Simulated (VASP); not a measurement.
Write the native input for VASP 6.6.1 that does the following.

| Property | Result |
| --- | --- |
| Task | single point |
| Functional | PBEsol |
| Potentials or basis | VASP PAW PBE potentials, release 64 (Au) |
| Cutoff | 400 eV |
| k mesh | 1 × 1 × 1 |
| Occupations | gaussian, width 0.005 eV |
| Spin | collinear spin |
| Starting moments | [1.0] μB |
| Dipole correction | no |
| Further INCAR settings | ALGO = Normal; EDIFF = 1e-06; NBANDS = 16; ISYM = 0; NELMDL = -8 |

The structure of Au lies in POSCAR:

```
Au
1.0
   15.0000000000      0.0000000000      0.0000000000
    0.0000000000     15.5000000000      0.0000000000
    0.0000000000      0.0000000000     16.0000000000
Au
1
Direct
    0.5000000000      0.5000000000      0.5000000000
```

One way to write it, as run:

INCAR

```
SYSTEM = Au
PREC = Accurate ; ENCUT = 400
EDIFF = 1E-6 ; ISMEAR = 0
SIGMA = 0.005 ; LREAL = .False.
LASPH = .True. ; NELM = 200
ALGO = Normal ; ISIF = 2
LWAVE = .False. ; LCHARG = .False.
ISPIN = 2 ; MAGMOM = 1
LORBIT = 11 ; LMAXMIX = 4
GGA = PS ; ISYM = 0
NBANDS = 16 ; GGA_COMPAT = .False.
NELMDL = -8
```

KPOINTS

```
regular mesh
0
Gamma
  1 1 1
  0 0 0
```

Potentials or basis: VASP PAW PBE potentials, release 64 (Au).

Launch:

```sh
$ cat potpaw_PBE.64/Au/POTCAR > POTCAR
$ mpirun -np 1 vasp_gam > vasp.out
```

Results of the run:

```
Gap between the frontier levels                       : 0.77 eV
Net moment                                            : 1.00 μB per cell
Site moments                                          : Au +0.44 μB
Valence electrons inside the program's atomic spheres : Au 9.50
```

Caveat: spin-orbit coupling is left out, which moves the levels of the heavy elements.

It took 4.6 min on 1 thread of Intel Xeon 8481C, on a shared host, peak memory 2.4 GiB.
